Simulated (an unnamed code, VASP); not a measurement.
This is a calculation of ZrO2 for the unnamed code.

input.yaml

```yaml
crystal:
  lattice:
    - [0.0, 2.5619279831, 2.5619279831]
    - [2.5619279831, 0.0, 2.5619279831]
    - [2.5619279831, 2.5619279831, 0.0]
  atoms:
    - { symbol: Zr, position: [0.0, 0.0, 0.0] }
    - { symbol: O, position: [0.75, 0.75, 0.75] }
    - { symbol: O, position: [0.25, 0.25, 0.25] }
kpoints:
  mp_grid: { grid: [9, 9, 9] }
scf:
  occupations: { method: fermi_dirac, width: 0.05 }
hamiltonian:
  xc: lda
  pseudopotentials: { kind: all_electron, lapw: { basis_error: 0.002 } }
output:
  forces: true
  stress: true
  eigenvalues: true
```

Potentials or basis: all-electron LAPW, scalar-relativistic.

The run is started by

```sh
$ dft run input.yaml --threads 2 --pin off --max-ram 6144MiB --backend cpu --events-out ev --progress --plain --runs-dir out
```

**Question.** Set up the same calculation for VASP 6.6.1. Potentials there: VASP PAW LDA potentials, release 64 (Zr_sv, O).

**Answer.** As run (the cutoff follows the program's own potentials):

INCAR

```
PREC = Accurate
ENCUT = 600
EDIFF = 1E-6
ISMEAR = -1
SIGMA = 0.05
LREAL = F
LASPH = T
NELM = 120
ALGO = Normal
ISIF = 2
LWAVE = F
LCHARG = F
NBANDS = 19
GGA_COMPAT = F
```

KPOINTS

```
regular mesh
0
Gamma
  9 9 9
```

Contents of POSCAR:

```
ZrO2
1.0
    0.0000000000      2.5619279831      2.5619279831
    2.5619279831      0.0000000000      2.5619279831
    2.5619279831      2.5619279831      0.0000000000
Zr O
1 2
Direct
    0.0000000000      0.0000000000      0.0000000000
    0.7500000000      0.7500000000      0.7500000000
    0.2500000000      0.2500000000      0.2500000000
```

Potentials or basis: VASP PAW LDA potentials, release 64 (Zr_sv, O).

Launch:

```console
$ cat potpaw_LDA.64/Zr_sv/POTCAR potpaw_LDA.64/O/POTCAR > POTCAR
$ mpirun -np 1 vasp_std > vasp.out
```

Both were run:

|  | VASP | unnamed code | unnamed code less VASP |
| --- | --- | --- | --- |
| gap on the k mesh at the Fermi level (eV) | 3.23 | 3.24 | +0.015 |
| least direct gap on the mesh (eV) | 3.71 | 3.73 | +0.015 |
| pressure (GPa) | -13.4 | -13.8 | -0.40 |

LDA's correlation is that of Perdew and Zunger in VASP and of Perdew and Wang (1992) in the unnamed code. The unnamed code ran all-electron here, and VASP with PAW potentials.

Cost of the runs:

- unnamed code: 6.2 s of wall time on 2 threads of an Arm Neoverse V1, started by `dft run input.yaml --threads 2 --pin off --max-ram 6144MiB --backend cpu --events-out ev --progress --plain --runs-dir out`.

Each run was timed once on a host shared with other jobs, which can slow it. A run may also have computed things that aren't shown. The unnamed code was a development build.
